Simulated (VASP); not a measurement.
Runs of VASP 6.6.1 on Ni3O. The structure is that of space group Pm-3m (No. 221), or close to it. The cells are those of the table. 

| task | cell | k mesh | cutoff (eV) | gap on the mesh (eV) | pressure (GPa) | moment (μB) |
| --- | --- | --- | --- | --- | --- | --- |
| relaxation of cell and atoms | relaxed from a = 3.299 Å, 4 atoms | 6 × 6 × 6 | 600 | none | -0.3 | 2.94 |
| single point | a = 3.483 Å, 4 atoms | 6 × 6 × 6 | 520 | none | -0.2 | 2.94 |
| single point | a = 3.484 Å, 4 atoms | 14 × 14 × 14 | 520 | none | -0.3 | 3.02 |
| single point | a = 3.299 Å, 4 atoms | 6 × 6 × 6 | 520 | none | (a) | 2.66 |

Alike in all rows: level PBE; potentials or basis VASP PAW PBE potentials, release 64 (Ni, O); spin collinear, ferromagnetic start; smearing gaussian 0.1 eV.

**Question.** Fill in the values left out.

**Answer.** (a) 38.9.

Caveats: the cell stands under pressure (at least some runs).

A gap of «none» marks levels without a gap at the run's occupations.

Wall times with 4 atoms in the input: PBE single point (3 runs), 35 s to 4.4 min each; PBE cell relaxation, 2.1 min. They ran on one MPI rank of Intel Xeon 8481C. Launch command: `mpirun -np 1 vasp_std > vasp.out`. This isn't a like-for-like benchmark. The hosts were shared, so the times are rough.
